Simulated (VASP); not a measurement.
Set up this calculation in VASP 6.6.1, as the native input.

- Task: relaxation of the atoms
- Functional: PBE
- Potentials or basis: VASP PAW PBE potentials, release 64 (Au)
- Cutoff: 520 eV
- k mesh: 13 × 13 × 1
- Occupations: fermi-dirac, width 0.05 eV
- Spin: no spin polarisation
- Dipole correction: yes
- Further INCAR settings: ALGO = Normal; EDIFF = 1e-06; IBRION = 2; EDIFFG = -0.01; NSW = 32

The structure of Au lies in POSCAR:

```
Au
1.0
    2.9400990585      0.0000000000      0.0000000000
   -1.4700495293      2.5462004743      0.0000000000
    0.0000000000      0.0000000000     23.2017000000
Au
4
Direct
    0.0000000000      0.0000000000      0.3445147924
    0.3333333333      0.6666666667      0.4487741934
    0.6666666667      0.3333333333      0.5512258202
    0.0000000000      0.0000000000      0.6554851934
```

These files were run (other wordings do the same):

INCAR

```
ALGO = Normal
DIPOL = 0.5 0.5 0.500
EDIFF = 1E-6
EDIFFG = -0.01
ENCUT = 520
GGA = PE
IBRION = 2
IDIPOL = 3
ISIF = 2
ISMEAR = -1
LASPH = True
LCHARG = False
LDIPOL = True
LREAL = False
LUSENCCL = False
LWAVE = False
NELM = 100
NSW = 32
PREC = Accurate
SIGMA = 0.05
```

KPOINTS

```
k-points
0
Gamma
  13 13 1
```

Potentials or basis: VASP PAW PBE potentials, release 64 (Au).

The run is started by

```bash
$ cat potpaw_PBE.64/Au/POTCAR > POTCAR
$ mpirun -np 1 vasp_std > vasp.out
```

Results of the run:

```yaml
Band_gap_on_the_k_mesh: zero (bands 22 and 23 overlap by 4.75 eV)
```

Caveat: the relaxation stopped at its first step, so nothing moved; spin-orbit coupling is left out, which moves the levels of the heavy elements.

It took 61 s on 1 × NVIDIA H100 80GB with 1 thread of Intel(R) Xeon(R) Platinum 8481C CPU @ 2.70GHz (Sapphire Rapids), on a shared host, peak memory 1.3 GiB.
